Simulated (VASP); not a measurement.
# ZnClF in VASP: settings compared

The runs below take ZnClF through single point, with PBE, r2SCAN.

All numbers are computed with VASP 6.6.1; they aren't measurements. Logs are shortened: lines on timing, memory, paths and dates and some standing lists are left out, and cuts for length are marked.

**1. The cell of the first run**

The cell holds a slab with vacuum, 3 atoms: a = 3.353 Å, b = 3.353 Å, c = 28.349 Å, α = 90.00°, β = 90.00°, γ = 120.00°.

**2. Single point, PBE**

File INCAR:

```
ALGO = Normal ; DIPOL = 0.5 0.5 0.317
EDIFF = 1E-6 ; ENCUT = 520
GGA = PE ; IDIPOL = 3
ISIF = 2 ; ISMEAR = 0
LASPH = T ; LCHARG = F
LDIPOL = T ; LREAL = F
LWAVE = F ; NBANDS = 20
NELM = 80 ; PREC = Accurate
SIGMA = 0.01
```

File KPOINTS:

```
k-points
0
Gamma
  12 12 1
```

File POSCAR:

```
ZnClF
1.0
    3.3527206859      0.0000000000      0.0000000000
   -1.6763603429      2.9035412858      0.0000000000
    0.0000000000      0.0000000000     28.3494234352
Zn F Cl
1 1 1
Direct
    0.0000000000      0.0000000000      0.3235355726
    0.3333333333      0.6666666667      0.3551859811
    0.6666666667      0.3333333333      0.2736787680
```

Potentials or basis: VASP PAW PBE potentials, release 64 (Zn, F, Cl).

Started as:

```console
$ cat potpaw_PBE.64/Zn/POTCAR potpaw_PBE.64/F/POTCAR potpaw_PBE.64/Cl/POTCAR > POTCAR
$ mpirun -np 1 vasp_std > vasp.out
```

OUTCAR:

```text
EDIFF = 1E-6
   ENCUT = 520
   GGA = PE
   ISIF = 2
   ISMEAR = 0
   LASPH = T
   LREAL = F
   NELM = 80
   PREC = Accurate

 ion  position               nearest neighbor table
   1  0.000  0.000  0.324-   2 2.13   2 2.13   2 2.13   3 2.40   3 2.40   3 2.40
   2  0.333  0.667  0.355-   1 2.13   1 2.13   1 2.13
   3  0.667  0.333  0.274-   1 2.40   1 2.40   1 2.40

  LATTYP: Found a hexagonal cell.
 ALAT       =     3.3527206859
 C/A-ratio  =     8.4556472463

  Lattice vectors:

 A1 = (   3.3527206859,   0.0000000000,   0.0000000000)
 A2 = (  -1.6763603429,   2.9035412858,   0.0000000000)
 A3 = (   0.0000000000,   0.0000000000,  28.3494234352)

Analysis of symmetry for initial positions (statically):
=====================================================================
 Subroutine PRICEL returns:
 Original cell was already a primitive cell.

 Routine SETGRP: Setting up the symmetry group for a
 hexagonal supercell.

 Subroutine GETGRP returns: Found  6 space group operations
 (whereof  6 operations were pure point group operations)
 out of a pool of 24 trial point group operations.

The static configuration has the point symmetry C_3v.

Analysis of symmetry for dynamics (positions and initial velocities):
=====================================================================
 Subroutine PRICEL returns:
 Original cell was already a primitive cell.

 Routine SETGRP: Setting up the symmetry group for a
 hexagonal supercell.

 Subroutine GETGRP returns: Found  6 space group operations
 (whereof  6 operations were pure point group operations)
 out of a pool of 24 trial point group operations.

The dynamic configuration has the point symmetry C_3v.

 Subroutine INISYM returns: Found  6 space group operations
 (whereof  6 operations are pure point group operations),
 and found     1 'primitive' translations

----------------------------------------------------------------------------------------

                                     Primitive cell

  volume of cell :     275.9749

  direct lattice vectors                    reciprocal lattice vectors
     3.352720686  0.000000000  0.000000000     0.298265228  0.172203510  0.000000000
    -1.676360343  2.903541286  0.000000000     0.000000000  0.344407019  0.000000000
     0.000000000  0.000000000 28.349423435     0.000000000  0.000000000  0.035274086

  length of vectors
     3.352720686  3.352720686 28.349423435     0.344407019  0.344407019  0.035274086

  position of ions in fractional coordinates (direct lattice)
     0.000000000  0.000000000  0.323535573
     0.333333333  0.666666667  0.355185981
     0.666666667  0.333333333  0.273678768

  ion indices of the primitive-cell ions
   primitive index   ion index
                 1           1
                 2           2
                 3           3

----------------------------------------------------------------------------------------

 KPOINTS: k-points

Automatic generation of k-mesh.
 Grid dimensions read from file:
 generate k-points for:   12   12    1

 Generating k-lattice:

  Cartesian coordinates                     Fractional coordinates (reciprocal lattice)
     0.024855436  0.014350292  0.000000000     0.083333333  0.000000000  0.000000000
     0.000000000  0.028700585  0.000000000     0.000000000  0.083333333  0.000000000
     0.000000000  0.000000000  0.035274086     0.000000000  0.000000000  1.000000000

  Length of vectors
     0.028700585  0.028700585  0.035274086

  Shift w.r.t. Gamma in fractional coordinates (k-lattice)
     0.000000000  0.000000000  0.000000000

 Subroutine IBZKPT returns following result:
 ===========================================

 Found     19 irreducible k-points:

 Following reciprocal coordinates:
            Coordinates               Weight
  0.000000  0.000000  0.000000      1.000000
  0.083333 -0.000000  0.000000      6.000000
  0.166667 -0.000000  0.000000      6.000000
  0.250000 -0.000000  0.000000      6.000000
  0.333333 -0.000000  0.000000      6.000000
  0.416667 -0.000000  0.000000      6.000000
[... 11 lines left out ...]
  0.333333  0.250000  0.000000     12.000000
  0.333333  0.333333  0.000000      2.000000
   k-points           NKPTS =     19   k-points in BZ     NKDIM =     19   number of bands    NBANDS=     20
   number of dos      NEDOS =    301   number of ions     NIONS =      3
   total plane-waves  NPLWV = 169344
   dimension x,y,z NGX =    28 NGY =   28 NGZ =  216
   dimension x,y,z NGXF=    56 NGYF=   56 NGZF=  432
   ions per type =               1   1   1
   NGX,Y,Z   is equivalent  to a cutoff of  13.88, 13.88, 12.67 a.u.
   NGXF,Y,Z  is equivalent  to a cutoff of  27.77, 27.77, 25.33 a.u.
 SYSTEM =  unknown system
   PREC   = accura    normal or accurate (medium, high low for compatibility)
   ISTART =      0    job   : 0-new  1-cont  2-samecut
   ICHARG =      2    charge: 1-file 2-atom 10-const
   ISPIN  =      1    spin polarized calculation?
   LNONCOLLINEAR =      F non collinear calculations
   LSORBIT =      F    spin-orbit coupling
   LASPH  =      T    aspherical Exc in radial PAW
   ENCUT  =  520.0 eV  38.22 Ry    6.18 a.u.   6.23  6.23 52.71*2*pi/ulx,y,z
   NELM   =     80;   NELMIN=  2; NELMDL= -5     # of ELM steps
   EDIFF  = 0.1E-05   stopping-criterion for ELM
   LREAL  =      F    real-space projection
   EDIFFG = 0.1E-04   stopping-criterion for IOM
   NSW    =      0    number of steps for IOM
   IBRION =     -1    ionic relax: 0-MD 1-quasi-New 2-CG
   NFREE  =      0    steps in history (QN), initial steepest desc. (CG)
   ISIF   =      2    stress and relaxation
   ISYM   =      2    0-nonsym 1-usesym 2-fastsym
   POTIM  = 0.5000    time-step for ionic-motion
   TEBEG  =    0.0;   TEEND  =   0.0 temperature during run
   PSTRESS=    0.0 pullay stress
   NELECT =      26.0000    total number of electrons
   NUPDOWN=      -1.0000    fix difference up-down
   EMIN   =  10.00;   EMAX   =-10.00  energy-range for DOS
   EFERMI =   0.00;   METHOD = LEGACY
   ISMEAR =     0;   SIGMA  =   0.01  broadening in eV -4-tet -1-fermi 0-gaus
   EFERMI_NEDOS =   21; number of points for ismear=-14 and -15
   IALGO  =     38    algorithm
   IMIX   =      4    mixing-type and parameters
     AMIX     =   0.40;   BMIX     =  1.00
     AMIX_MAG =   1.60;   BMIX_MAG =  1.00
  volume/ion in A,a.u.               =      91.99       620.79
  Fermi-wavevector in a.u.,A,eV,Ry     =   0.744920  1.407694  7.549944  0.554905
  Thomas-Fermi vector in A             =   1.840385
   LORBIT       =      0    0 simple, 1 ext, 2 COOP (PROOUT), +10 PAW based schemes
   GGA     = PE    functional components
   LHFCALC =     F    Hartree Fock is set to
   AEXX    =    0.0000 exact exchange contribution
   IVDW    =     0    specifies the selected vdW correction
   LEPSILON=     F    determine dielectric tensor
   LRPA    =     F    only Hartree local field effects (RPA)
 non-spin polarized calculation
 Gauss-broadening in eV      SIGMA  =   0.01
  energy-cutoff  :      520.00
  volume of cell :      275.97
 maximum number of plane-waves:      7449
 NGX is ok and might be reduce to    28
   NGX = 13   NGY = 13   NGZ =105

 dipolmoment           0.000000      0.000000      0.000002 electrons x Angstroem

 number of electron      26.0000011 magnetization

 dipolmoment           0.000000      0.000000     -0.009116 electrons x Angstroem

 Free energy of the ion-electron system (eV)
  ---------------------------------------------------
  ext. energy  EPLUGINS =         0.00000000
  ---------------------------------------------------
  free energy    TOTEN  =        -9.50498802 eV

  energy without entropy =       -9.50498802  energy(sigma->0) =       -9.50498802

 E-fermi :  -5.9355     XC(G=0):  -2.0341

 val. band max:       -6.0084696168   @ k =   0.0000   0.0000   0.0000
 cond. band min:      -2.5142851867   @ k =   0.0000   0.0000   0.0000
 fundamental gap:      3.4941844300
 Fermi energy:        -5.9354884667

 k-point     1 :       0.0000    0.0000    0.0000
  band No.  band energies     occupation
      1     -27.8805      2.00000
      2     -20.3827      2.00000
      3     -11.5046      2.00000
      4     -11.5046      2.00000
      5     -11.3755      2.00000
      6     -10.5990      2.00000
[... 12 lines left out ...]
     19       1.9110      0.00000
     20       2.3999      0.00000

 k-point     2 :       0.0833   -0.0000    0.0000
  band No.  band energies     occupation
      1     -27.8709      2.00000
      2     -20.3384      2.00000
      3     -11.5247      2.00000
      4     -11.4829      2.00000
      5     -11.3166      2.00000
      6     -10.6169      2.00000
[... 12 lines left out ...]
     19       2.0710      0.00000
     20       2.5109      0.00000

 k-point     3 :       0.1667   -0.0000    0.0000
  band No.  band energies     occupation
      1     -27.8444      2.00000
      2     -20.2127      2.00000
      3     -11.5334      2.00000
      4     -11.4245      2.00000
      5     -11.1950      2.00000
      6     -10.6777      2.00000
[... 12 lines left out ...]
     19       2.4520      0.00000
     20       2.8656      0.00000

 k-point     4 :       0.2500   -0.0000    0.0000
  band No.  band energies     occupation
      1     -27.8084      2.00000
      2     -20.0291      2.00000
      3     -11.5058      2.00000
      4     -11.3503      2.00000
      5     -11.0752      2.00000
      6     -10.7860      2.00000
[... 12 lines left out ...]
     19       2.9190      0.00000
     20       3.4156      0.00000

 k-point     5 :       0.3333   -0.0000    0.0000
  band No.  band energies     occupation
      1     -27.7723      2.00000
      2     -19.8291      2.00000
      3     -11.5111      2.00000
      4     -11.2909      2.00000
      5     -11.0690      2.00000
      6     -10.7933      2.00000
[... 12 lines left out ...]
     19       3.7339      0.00000
     20       3.9053      0.00000

 k-point     6 :       0.4167   -0.0000    0.0000
  band No.  band energies     occupation
      1     -27.7459      2.00000
      2     -19.6702      2.00000
      3     -11.6684      2.00000
      4     -11.2624      2.00000
      5     -10.9755      2.00000
      6     -10.6918      2.00000
[... 12 lines left out ...]
     19       4.4764      0.00000
     20       4.8158      0.00000

 k-point     7 :       0.5000   -0.0000    0.0000
  band No.  band energies     occupation
      1     -27.7362      2.00000
      2     -19.6089      2.00000
      3     -11.7621      2.00000
      4     -11.2557      2.00000
      5     -10.8818      2.00000
      6     -10.5867      2.00000
[... 12 lines left out ...]
     19       5.3983      0.00000
     20       5.6645      0.00000
[... 162 lines left out ...]
 k-point    15 :       0.3333    0.1667    0.0000
  band No.  band energies     occupation
      1     -27.7366      2.00000
      2     -19.6114      2.00000
      3     -11.5020      2.00000
      4     -11.2679      2.00000
      5     -10.9489      2.00000
      6     -10.7364      2.00000
[... 12 lines left out ...]
     19       4.7979      0.00000
     20       5.0027      0.00000

 k-point    16 :       0.4167    0.1667    0.0000
  band No.  band energies     occupation
      1     -27.7283      2.00000
      2     -19.5574      2.00000
      3     -11.5661      2.00000
      4     -11.2788      2.00000
      5     -10.8375      2.00000
      6     -10.6819      2.00000
[... 12 lines left out ...]
     19       5.5055      0.00000
     20       5.8419      0.00000

 k-point    17 :       0.2500    0.2500    0.0000
  band No.  band energies     occupation
      1     -27.7368      2.00000
      2     -19.6123      2.00000
      3     -11.4021      2.00000
      4     -11.1756      2.00000
      5     -11.0700      2.00000
      6     -10.7324      2.00000
[... 12 lines left out ...]
     19       4.7739      0.00000
     20       4.9519      0.00000

 k-point    18 :       0.3333    0.2500    0.0000
  band No.  band energies     occupation
      1     -27.7237      2.00000
      2     -19.5272      2.00000
      3     -11.3799      2.00000
      4     -11.2552      2.00000
      5     -10.8792      2.00000
      6     -10.7461      2.00000
[... 12 lines left out ...]
     19       5.4859      0.00000
     20       5.8327      0.00000

 k-point    19 :       0.3333    0.3333    0.0000
  band No.  band energies     occupation
      1     -27.7190      2.00000
      2     -19.4958      2.00000
      3     -11.2992      2.00000
      4     -11.2175      2.00000
      5     -10.9026      2.00000
      6     -10.7158      2.00000
[... 12 lines left out ...]
     19       5.8182      0.00000
     20       6.2000      0.00000

------------------------ aborting loop because EDIFF is reached ----------------------------------------

 vacuum level on the upper side and lower side of the slab       (xc-potential included)        -0.223        -0.046

  FORCE on cell =-STRESS in cart. coord.  units (eV):
  Direction    XX          YY          ZZ          XY          YZ          ZX
  --------------------------------------------------------------------------------------
  -------------------------------------------------------------------------------------
  Total        1.1061987      1.1061987      0.6265946      0.0000000      0.0000000      0.0000000
  in kB        6.4220564      6.4220564      3.6377061      0.0000000      0.0000000      0.0000000
  external PRESSURE =       5.4939396 kB  Pullay stress =       0.0000000 kB

 VOLUME and BASIS-vectors are now :
 -----------------------------------------------------------------------------
  energy-cutoff  :      520.00
  volume of cell :      275.97
      direct lattice vectors                 reciprocal lattice vectors
     3.352720686  0.000000000  0.000000000     0.298265228  0.172203510  0.000000000
    -1.676360343  2.903541286  0.000000000     0.000000000  0.344407019  0.000000000
     0.000000000  0.000000000 28.349423435     0.000000000  0.000000000  0.035274086

 POSITION                                       TOTAL-FORCE (eV/Angst)
 -----------------------------------------------------------------------------------
      0.00000      0.00000      9.17205         0.000000      0.000000     -0.029703
     -0.00000      1.93569     10.06932        -0.000000     -0.000000      0.315675
      1.67636      0.96785      7.75864        -0.000000      0.000000     -0.285972
 -----------------------------------------------------------------------------------
    total drift:                               -0.000000      0.000000      0.000809

  FREE ENERGIE OF THE ION-ELECTRON SYSTEM (eV)
  ---------------------------------------------------
  free  energy   TOTEN  =        -9.5049880203 eV

  energy  without entropy=       -9.5049880203  energy(sigma->0) =       -9.50498802

 vacuum level on the upper side and lower side of the slab         1.131         1.304
```

Run time: 3.2 min. Hardware: 1 thread of Intel Xeon 6975P-C, shared host; peak memory 0.45 GiB.

Results:

| Quantity | Value |
| --- | --- |
| Free energy | -9.5050 eV |
| Largest force | 0.316 eV/Å |
| Band gap on the k mesh | 3.49 eV, direct |

Forces in eV/Å, atoms in the order of the input:
```
Zn   0.000  0.000 -0.030
F    0.000  0.000  0.316
Cl   0.000  0.000 -0.286
```

**3. Single point, r2SCAN**

POSCAR is that of step 2.

File INCAR.step1:

```
ALGO = Normal ; DIPOL = 0.5 0.5 0.317
EDIFF = 1E-4 ; ENCUT = 520
GGA = PE ; IDIPOL = 3
ISMEAR = 0 ; LASPH = True
LCHARG = False ; LDIPOL = True
LREAL = False ; LWAVE = True
NBANDS = 20 ; NELM = 60
PREC = Accurate ; SIGMA = 0.01
```

File INCAR.step2:

```
ALGO = Normal ; DIPOL = 0.5 0.5 0.317
EDIFF = 1E-6 ; ENCUT = 520
IDIPOL = 3 ; ISIF = 2
ISMEAR = 0 ; ISTART = 1
LASPH = True ; LCHARG = True
LDIPOL = True ; LELF = True
LMIXTAU = True ; LREAL = False
LVACPOTAV = True ; LVHAR = True
LWAVE = False ; METAGGA = R2SCAN
NBANDS = 20 ; NELM = 60
PREC = Accurate ; SIGMA = 0.01
```

KPOINTS is that of step 2.

Potentials or basis: VASP PAW PBE potentials, release 64 (Zn, F, Cl).

Started as:

```console
$ cat potpaw_PBE.64/Zn/POTCAR potpaw_PBE.64/F/POTCAR potpaw_PBE.64/Cl/POTCAR > POTCAR
$ cp INCAR.step1 INCAR
$ mpirun -np 1 vasp_std > vasp.out
$ cp INCAR.step2 INCAR
$ mpirun -np 1 vasp_std > vasp.out
```

Wall time 9 min (1 thread of Intel Xeon 6975P-C, shared host); peak memory 0.52 GiB.

Results (log left out):

```
Free energy                            : -23.4857 eV
Largest force                          : 0.034 eV/Å
Band gap on the k mesh                 : 4.12 eV, direct
Ionisation potential of the upper face : 7.59 eV
```

Forces on the atoms (eV/Å):
```
Zn   0.000  0.000 -0.004
F    0.000  0.000  0.034
Cl   0.000  0.000 -0.030
```

Levels at points of the mesh, in eV from the valence-band top:
```csv
k point,band 10,band 11,band 12,band 13,band 14,band 15,band 16,band 17
"(0.00, 0.00, 0.00)",-2.47,-2.03,0.00,0.00,4.12,7.46,7.72,8.05
"(0.50, 0.00, 0.00)",-3.27,-2.62,-1.05,-0.51,5.92,8.50,9.91,10.85
```

Caveat: the PAW data sets were made with another functional, which shifts forces and pressure a little.
